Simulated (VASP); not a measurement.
# TiH in VASP: a series of runs

TiH is run at these levels: LDA; tasks: single point.

Everything below comes from runs of VASP 6.6.1. Logs are shortened: lines on timing, memory, paths and dates and some standing lists are left out, and cuts for length are marked.

## Step 1: The cell of the first run

It takes space group I4mm (No. 107, tetragonal). Conventional cell: a = 2.901 Å, b = 2.901 Å, c = 4.390 Å, α = 90.00°, β = 90.00°, γ = 90.00°. Within 2.7 Å of Ti (site symmetry 4mm) lie 6 H at 2.06 to 2.32 Å. H (site symmetry 4mm) has 6 Ti at 2.06 to 2.32 Å within 2.7 Å.

## Step 2: Single point, LDA (atoms displaced along a vibrational mode, the cell strained)

File INCAR:

```
  PREC = Accurate
  ENCUT = 520
  EDIFF = 1E-7
  ISMEAR = 0
  SIGMA = 0.15
  LREAL = False
  LASPH = True
  NELM = 60
  ALGO = Normal
  ISIF = 2
  LWAVE = False
  LCHARG = False
  NBANDS = 14
```

File KPOINTS:

```
regular mesh
0
Gamma
  18 18 18
```

File POSCAR:

```
TiH
1.0
    0.0000000000      2.0516219871      2.0516219871
    2.1952355262      0.0000000000      2.0516219871
    2.1952355262      2.0516219871      0.0000000000
Ti H
1 1
Direct
   -0.0005727448      0.0005727448      0.0005727448
    0.5271979928      0.4728020072      0.4728020072
```

Potentials or basis: VASP PAW LDA potentials, release 64 (Ti_sv, H).

Run with:

```console
$ cat potpaw_LDA.64/Ti_sv/POTCAR potpaw_LDA.64/H/POTCAR > POTCAR
$ mpirun -np 1 vasp_std > vasp.out
```

OUTCAR:

```text
PREC = Accurate
   ENCUT = 520
   EDIFF = 1E-7
   ISMEAR = 0
   LREAL = False
   LASPH = True
   NELM = 60
   ISIF = 2

 ion  position               nearest neighbor table
   1  0.999  0.001  0.001-
   2  0.527  0.473  0.473-

  LATTYP: Found a body centered tetragonal cell.
 ALAT       =     2.9014316390
 C/A-ratio  =     1.5132085117

  Lattice vectors:

 A1 = (   2.1952355262,   0.0000000000,   2.0516219871)
 A2 = (   2.1952355262,   0.0000000000,  -2.0516219871)
 A3 = (  -2.1952355262,   2.0516219871,   0.0000000000)

Analysis of symmetry for initial positions (statically):
=====================================================================
 Subroutine PRICEL returns:
 Original cell was already a primitive cell.

 Routine SETGRP: Setting up the symmetry group for a
 body centered tetragonal supercell.

 Subroutine GETGRP returns: Found  8 space group operations
 (whereof  8 operations were pure point group operations)
 out of a pool of 16 trial point group operations.

The static configuration has the point symmetry C_4v.

Analysis of symmetry for dynamics (positions and initial velocities):
=====================================================================
 Subroutine PRICEL returns:
 Original cell was already a primitive cell.

 Routine SETGRP: Setting up the symmetry group for a
 body centered tetragonal supercell.

 Subroutine GETGRP returns: Found  8 space group operations
 (whereof  8 operations were pure point group operations)
 out of a pool of 16 trial point group operations.

The dynamic configuration has the point symmetry C_4v.

 Subroutine INISYM returns: Found  8 space group operations
 (whereof  8 operations are pure point group operations),
 and found     1 'primitive' translations

----------------------------------------------------------------------------------------

                                     Primitive cell

  volume of cell :      18.4802

  direct lattice vectors                    reciprocal lattice vectors
     0.000000000  2.051621987  2.051621987    -0.227765993  0.243709613  0.243709613
     2.195235526  0.000000000  2.051621987     0.227765993 -0.243709613  0.243709613
     2.195235526  2.051621987  0.000000000     0.227765993  0.243709613 -0.243709613

  length of vectors
     2.901431639  3.004698287  3.004698287     0.413117536  0.413117536  0.413117536

  position of ions in fractional coordinates (direct lattice)
     0.999427255  0.000572745  0.000572745
     0.527197993  0.472802007  0.472802007

  ion indices of the primitive-cell ions
   primitive index   ion index
                 1           1
                 2           2

----------------------------------------------------------------------------------------

 KPOINTS: regular mesh

Automatic generation of k-mesh.
 Grid dimensions read from file:
 generate k-points for:   18   18   18

 Generating k-lattice:

  Cartesian coordinates                     Fractional coordinates (reciprocal lattice)
    -0.012653666  0.013539423  0.013539423     0.055555556  0.000000000  0.000000000
     0.012653666 -0.013539423  0.013539423     0.000000000  0.055555556 -0.000000000
     0.012653666  0.013539423 -0.013539423     0.000000000 -0.000000000  0.055555556

  Length of vectors
     0.022950974  0.022950974  0.022950974

  Shift w.r.t. Gamma in fractional coordinates (k-lattice)
     0.000000000  0.000000000  0.000000000

 Subroutine IBZKPT returns following result:
 ===========================================

 Found    480 irreducible k-points:

 Following reciprocal coordinates:
            Coordinates               Weight
  0.000000  0.000000  0.000000      1.000000
  0.055556  0.000000  0.000000      8.000000
  0.111111  0.000000  0.000000      8.000000
  0.166667 -0.000000 -0.000000      8.000000
  0.222222 -0.000000 -0.000000      8.000000
  0.277778  0.000000  0.000000      8.000000
[... 16 lines left out ...]
 -0.277778  0.055556  0.000000     16.000000
 -0.222222  0.055556 -0.000000     16.000000
 [... further k-points ...]
   k-points           NKPTS =    480   k-points in BZ     NKDIM =    480   number of bands    NBANDS=     14
   number of dos      NEDOS =    301   number of ions     NIONS =      2
   total plane-waves  NPLWV =  13824
   dimension x,y,z NGX =    24 NGY =   24 NGZ =   24
   dimension x,y,z NGXF=    48 NGYF=   48 NGZF=   48
   ions per type =               1   1
   NGX,Y,Z   is equivalent  to a cutoff of  13.75, 13.28, 13.28 a.u.
   NGXF,Y,Z  is equivalent  to a cutoff of  27.50, 26.56, 26.56 a.u.
 SYSTEM =  unknown system
   PREC   = accura    normal or accurate (medium, high low for compatibility)
   ISTART =      0    job   : 0-new  1-cont  2-samecut
   ICHARG =      2    charge: 1-file 2-atom 10-const
   ISPIN  =      1    spin polarized calculation?
   LNONCOLLINEAR =      F non collinear calculations
   LSORBIT =      F    spin-orbit coupling
   LASPH  =      T    aspherical Exc in radial PAW
   ENCUT  =  520.0 eV  38.22 Ry    6.18 a.u.   5.39  5.59  5.59*2*pi/ulx,y,z
   NELM   =     60;   NELMIN=  2; NELMDL= -5     # of ELM steps
   EDIFF  = 0.1E-06   stopping-criterion for ELM
   LREAL  =      F    real-space projection
   EDIFFG = 0.1E-05   stopping-criterion for IOM
   NSW    =      0    number of steps for IOM
   IBRION =     -1    ionic relax: 0-MD 1-quasi-New 2-CG
   NFREE  =      0    steps in history (QN), initial steepest desc. (CG)
   ISIF   =      2    stress and relaxation
   ISYM   =      2    0-nonsym 1-usesym 2-fastsym
   POTIM  = 0.5000    time-step for ionic-motion
   TEBEG  =    0.0;   TEEND  =   0.0 temperature during run
   PSTRESS=    0.0 pullay stress
   NELECT =      13.0000    total number of electrons
   NUPDOWN=      -1.0000    fix difference up-down
   EMIN   =  10.00;   EMAX   =-10.00  energy-range for DOS
   EFERMI =   0.00;   METHOD = LEGACY
   ISMEAR =     0;   SIGMA  =   0.15  broadening in eV -4-tet -1-fermi 0-gaus
   EFERMI_NEDOS =   21; number of points for ismear=-14 and -15
   IALGO  =     38    algorithm
   IMIX   =      4    mixing-type and parameters
     AMIX     =   0.40;   BMIX     =  1.00
     AMIX_MAG =   1.60;   BMIX_MAG =  1.00
  volume/ion in A,a.u.               =       9.24        62.36
  Fermi-wavevector in a.u.,A,eV,Ry     =   1.455975  2.751394 28.842502  2.119864
  Thomas-Fermi vector in A             =   2.572947
   LORBIT       =      0    0 simple, 1 ext, 2 COOP (PROOUT), +10 PAW based schemes
   GGA     = CA    functional components
   LHFCALC =     F    Hartree Fock is set to
   AEXX    =    0.0000 exact exchange contribution
   IVDW    =     0    specifies the selected vdW correction
   LEPSILON=     F    determine dielectric tensor
   LRPA    =     F    only Hartree local field effects (RPA)
 non-spin polarized calculation
 Gauss-broadening in eV      SIGMA  =   0.15
  energy-cutoff  :      520.00
  volume of cell :       18.48
 maximum number of plane-waves:       518
 NGX is ok and might be reduce to    24

 number of electron      12.9999998 magnetization

 Free energy of the ion-electron system (eV)
  ---------------------------------------------------
  ext. energy  EPLUGINS =         0.00000000
  ---------------------------------------------------
  free energy    TOTEN  =       -12.86568951 eV

  energy without entropy =      -12.84290084  energy(sigma->0) =      -12.85429518

 E-fermi :   8.4056     XC(G=0): -12.1339

 val. band max:        8.4051431094   @ k =   0.2778  -0.4444   0.0556
 cond. band min:       8.4092535913   @ k =  -0.3889   0.1111   0.0556
 fundamental gap:      0.0041104819
 Fermi energy:         8.4056251384

 k-point     1 :       0.0000    0.0000    0.0000
  band No.  band energies     occupation
      1     -47.6284      2.00000
      2     -23.9571      2.00000
      3     -23.9571      2.00000
      4     -23.9365      2.00000
      5      -0.9083      2.00000
      6       8.7117      0.00391
      7       9.2756      0.00000
      8       9.2756      0.00000
      9      10.1290      0.00000
     10      10.7518      0.00000
     11      18.9688      0.00000
     12      23.0690      0.00000
     13      24.1281      0.00000
     14      25.0004      0.00000

 k-point     2 :       0.0556    0.0000    0.0000
  band No.  band energies     occupation
      1     -47.6251      2.00000
      2     -23.9742      2.00000
      3     -23.9584      2.00000
      4     -23.9421      2.00000
      5      -0.8220      2.00000
      6       8.7187      0.00316
      7       9.2334      0.00000
      8       9.3101      0.00000
      9      10.1080      0.00000
     10      10.7119      0.00000
     11      18.6305      0.00000
     12      23.1339      0.00000
     13      24.1446      0.00000
     14      25.0944      0.00000

 k-point     3 :       0.1111    0.0000    0.0000
  band No.  band energies     occupation
      1     -47.6158      2.00000
      2     -24.0289      2.00000
      3     -23.9625      2.00000
      4     -23.9525      2.00000
      5      -0.5679      2.00000
      6       8.6824      0.00907
      7       9.1406      0.00000
      8       9.3999      0.00000
      9      10.0803      0.00000
     10      10.6128      0.00000
     11      17.8363      0.00000
     12      23.2094      0.00000
     13      24.3366      0.00000
     14      25.3555      0.00000
[... 324 lines left out ...]
 k-point    23 :      -0.2778    0.0556    0.0000
  band No.  band energies     occupation
      1     -47.5576      2.00000
      2     -24.3512      2.00000
      3     -24.0189      2.00000
      4     -23.9931      2.00000
      5       1.2828      2.00000
      6       7.3809      2.00000
      7       8.7685      0.00062
      8       9.2694      0.00000
      9      10.5846      0.00000
     10      11.0790      0.00000
     11      15.5218      0.00000
     12      20.8015      0.00000
     13      25.0908      0.00000
     14      26.6860      0.00000

 k-point    24 :      -0.2222    0.0556   -0.0000
  band No.  band energies     occupation
      1     -47.5762      2.00000
      2     -24.2457      2.00000
      3     -24.0063      2.00000
      4     -23.9801      2.00000
      5       0.6214      2.00000
      6       7.9198      2.00000
      7       8.9108      0.00000
      8       9.4154      0.00000
      9      10.2484      0.00000
     10      10.8251      0.00000
     11      16.0180      0.00000
     12      21.9126      0.00000
     13      25.0720      0.00000
     14      26.2729      0.00000

 [... further k-points ...]

------------------------ aborting loop because EDIFF is reached ----------------------------------------

  FORCE on cell =-STRESS in cart. coord.  units (eV):
  Direction    XX          YY          ZZ          XY          YZ          ZX
  --------------------------------------------------------------------------------------
  -------------------------------------------------------------------------------------
  Total       -0.8259424     -1.1586739     -1.1586739      0.0000000      0.0000000      0.0000000
  in kB      -71.6068438   -100.4537161   -100.4537161      0.0000000      0.0000000      0.0000000
  external PRESSURE =     -90.8380920 kB  Pullay stress =       0.0000000 kB

 VOLUME and BASIS-vectors are now :
 -----------------------------------------------------------------------------
  energy-cutoff  :      520.00
  volume of cell :       18.48
      direct lattice vectors                 reciprocal lattice vectors
     0.000000000  2.051621987  2.051621987    -0.227765993  0.243709613  0.243709613
     2.195235526  0.000000000  2.051621987     0.227765993 -0.243709613  0.243709613
     2.195235526  2.051621987  0.000000000     0.227765993  0.243709613 -0.243709613

 POSITION                                       TOTAL-FORCE (eV/Angst)
 -----------------------------------------------------------------------------------
      0.00251      2.05162      2.05162        -0.095864      0.000000      0.000000
      2.07582      2.05162      2.05162         0.095864      0.000000      0.000000
 -----------------------------------------------------------------------------------
    total drift:                                0.000029      0.000000      0.000000

  FREE ENERGIE OF THE ION-ELECTRON SYSTEM (eV)
  ---------------------------------------------------
  free  energy   TOTEN  =       -12.8656895132 eV

  energy  without entropy=      -12.8429008415  energy(sigma->0) =      -12.85429518
```

It took 34 s on 1 thread of Intel Xeon 6975P-C (Granite Rapids), shared host; peak memory 0.23 GiB.

What came out:

* Free energy: -12.8657 eV
* Pressure: -9.1 GPa
* Largest force: 0.096 eV/Å
* Band gap on the k mesh: zero (an odd number of electrons rules out a gap without spin polarisation)

Forces in eV/Å, atoms in the order of the input:
```
Ti  -0.096  0.000  0.000
H    0.096  0.000  0.000
```

Caveat: the cell differs from its parent crystal (atoms displaced along a vibrational mode, the cell strained); the cell stands under tension; an odd number of electrons without spin polarisation forces a metal; a magnetic or distorted state may lie lower.

## Step 3: Single point, LDA (atoms displaced along a vibrational mode, the cell strained)

File INCAR:

```
ALGO = Normal
EDIFF = 1E-6
ENCUT = 520
ISIF = 2
ISMEAR = 0
LASPH = True
LCHARG = False
LREAL = False
LWAVE = False
NBANDS = 14
NELM = 60
PREC = Accurate
SIGMA = 0.15
```

File KPOINTS:

```
k-points
0
Gamma
  18 18 18
```

File POSCAR:

```
TiH
1.0
    0.0000000000      2.0516219871      2.0516219871
    2.1952355262      0.0000000000      2.0516219871
    2.1952355262      2.0516219871      0.0000000000
Ti H
1 1
Direct
   -0.0001909149      0.0001909149      0.0001909149
    0.5090659976      0.4909340024      0.4909340024
```

Potentials or basis: VASP PAW LDA potentials, release 64 (Ti_sv, H).

Run with:

```console
$ cat potpaw_LDA.64/Ti_sv/POTCAR potpaw_LDA.64/H/POTCAR > POTCAR
$ mpirun -np 1 vasp_std > vasp.out
```

OUTCAR:

```text
EDIFF = 1E-6
   ENCUT = 520
   ISIF = 2
   ISMEAR = 0
   LASPH = True
   LREAL = False
   NELM = 60
   PREC = Accurate

 ion  position               nearest neighbor table
   1  1.000  0.000  0.000-
   2  0.509  0.491  0.491-

  LATTYP: Found a body centered tetragonal cell.
 ALAT       =     2.9014316390
 C/A-ratio  =     1.5132085117

  Lattice vectors:

 A1 = (   2.1952355262,   0.0000000000,   2.0516219871)
 A2 = (   2.1952355262,   0.0000000000,  -2.0516219871)
 A3 = (  -2.1952355262,   2.0516219871,   0.0000000000)

Analysis of symmetry for initial positions (statically):
=====================================================================
 Subroutine PRICEL returns:
 Original cell was already a primitive cell.

 Routine SETGRP: Setting up the symmetry group for a
 body centered tetragonal supercell.

 Subroutine GETGRP returns: Found  8 space group operations
 (whereof  8 operations were pure point group operations)
 out of a pool of 16 trial point group operations.

[... 174 lines left out ...]
      3     -23.9519      2.00000
      4     -23.9320      2.00000
      5      -0.9112      2.00000
      6       8.7142      0.00433
      7       9.2858      0.00000
      8       9.2858      0.00000
      9      10.1317      0.00000
     10      10.7544      0.00000
     11      19.1347      0.00000
     12      23.0796      0.00000
     13      23.8915      0.00000
     14      24.9698      0.00000
[... 377 lines left out ...]
      1     -47.5711      2.00000
      2     -24.2405      2.00000
      3     -24.0012      2.00000
      4     -23.9752      2.00000
      5       0.6207      2.00000
      6       7.9295      1.99999
      7       8.9208      0.00000
      8       9.4207      0.00000
      9      10.2568      0.00000
     10      10.8301      0.00000
     11      15.9976      0.00000
     12      21.9096      0.00000
     13      25.0892      0.00000
     14      26.3605      0.00000

 [... further k-points ...]

------------------------ aborting loop because EDIFF is reached ----------------------------------------

  FORCE on cell =-STRESS in cart. coord.  units (eV):
  Direction    XX          YY          ZZ          XY          YZ          ZX
  --------------------------------------------------------------------------------------
  -------------------------------------------------------------------------------------
  Total       -1.0114696     -1.1127018     -1.1127018      0.0000000      0.0000000      0.0000000
  in kB      -87.6915230    -96.4680637    -96.4680637      0.0000000      0.0000000      0.0000000
  external PRESSURE =     -93.5425501 kB  Pullay stress =       0.0000000 kB

 VOLUME and BASIS-vectors are now :
 -----------------------------------------------------------------------------
  energy-cutoff  :      520.00
  volume of cell :       18.48
      direct lattice vectors                 reciprocal lattice vectors
     0.000000000  2.051621987  2.051621987    -0.227765993  0.243709613  0.243709613
     2.195235526  0.000000000  2.051621987     0.227765993 -0.243709613  0.243709613
     2.195235526  2.051621987  0.000000000     0.227765993  0.243709613 -0.243709613

 POSITION                                       TOTAL-FORCE (eV/Angst)
 -----------------------------------------------------------------------------------
      0.00084      2.05162      2.05162        -0.025291      0.000000      0.000000
      2.15543      2.05162      2.05162         0.025291      0.000000      0.000000
 -----------------------------------------------------------------------------------
    total drift:                                0.000026      0.000000     -0.000000

  FREE ENERGIE OF THE ION-ELECTRON SYSTEM (eV)
  ---------------------------------------------------
  free  energy   TOTEN  =       -12.8703418430 eV

  energy  without entropy=      -12.8474597752  energy(sigma->0) =      -12.85890081
```

Wall time 34 s (1 thread of Intel Xeon 6975P-C (Granite Rapids), shared host); peak memory 0.23 GiB.

Results:

```yaml
Free_energy: -12.8703 eV
Pressure: -9.4 GPa
Largest_force: 0.025 eV/Å
Band_gap_on_the_k_mesh: zero (an odd number of electrons rules out a gap without spin polarisation)
```

Forces on the atoms (eV/Å):
```
Ti  -0.025  0.000  0.000
H    0.025  0.000  0.000
```

Levels at points of the mesh, in eV from the Fermi level:
```
           k point  band 4  band 5  band 6  band 7  band 8  band 9  band 10  band 11
(0.00, 0.00, 0.00)  -32.34   -9.32    0.30    0.87    0.87    1.72     2.34    10.72
(0.50, 0.00, 0.00)  -32.41   -4.88   -3.05    0.01    0.50    3.10     3.34     7.08
(0.50, 0.50, 0.00)  -32.53   -6.66   -1.81    2.05    3.08    3.37     3.78     6.85
(0.00, 0.50, 0.50)  -32.53   -6.75   -1.75    0.94    3.12    3.56     3.56     6.19
```

Caveat: the cell differs from its parent crystal (atoms displaced along a vibrational mode, the cell strained); the cell stands under tension; an odd number of electrons without spin polarisation forces a metal; a magnetic or distorted state may lie lower.

[end of part 1 of 2]
